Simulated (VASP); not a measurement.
Here is a VASP 6.6.1 calculation.

INCAR

```
SYSTEM = Nb3W2
PREC = Accurate ; ENCUT = 400
EDIFF = 1E-6 ; ISMEAR = 0
SIGMA = 0.1 ; LREAL = .FALSE.
LASPH = .TRUE. ; NELM = 120
ALGO = Normal ; ISIF = 2
LWAVE = .FALSE. ; LCHARG = .TRUE.
LDIPOL = .TRUE. ; IDIPOL = 3
DIPOL = 0.5 0.5 0.500 ; GGA = PE
LELF = .TRUE. ; LVHAR = .TRUE.
LVACPOTAV = .TRUE. ; NBANDS = 42
GGA_COMPAT = .FALSE. ; NELMDL = -8
```

File KPOINTS:

```
regular mesh
0
G
  10 10 1
  0 0 0
```

File POSCAR:

```
Nb3W2
1.0
    2.7902430895     -0.0000000002      0.0000000000
   -0.9150821800      2.6359213005      0.0000000000
    0.0000000000      0.0000000000     29.1969893937
Nb W
3 2
Direct
    0.0000000000      0.0000000000      0.3425010663
    0.0000000000      0.0000000000      0.5001894232
    0.0000000000      0.0000000000      0.6557901026
    0.5000000000      0.5000000000      0.4212505331
    0.5000000000      0.5000000000      0.5793271528
```

Potentials or basis: VASP PAW PBE potentials, release 64 (Nb_sv, W_sv).

Launch:

```bash
$ cat potpaw_PBE.64/Nb_sv/POTCAR potpaw_PBE.64/W_sv/POTCAR > POTCAR
$ mpirun -np 1 vasp_std > vasp.out
```

Estimate the largest force.

0.401 eV/Å.

Predict the band gap on the k mesh.

zero (an odd number of electrons rules out a gap without spin polarisation).

Forces in eV/Å, atoms in the order of the input:
```
Nb   0.000  0.000  0.391
Nb   0.000  0.000 -0.003
Nb   0.000  0.000  0.022
W    0.000  0.000 -0.401
W    0.000  0.000 -0.009
```

Caveat: spin-orbit coupling is left out, which moves the levels of the heavy elements.

Cost: the PBE single point behind this (5 atoms in its input) took 19 min (wall time) on one MPI rank of Intel Xeon 8259CL. The host was shared with other jobs, which can slow a run.
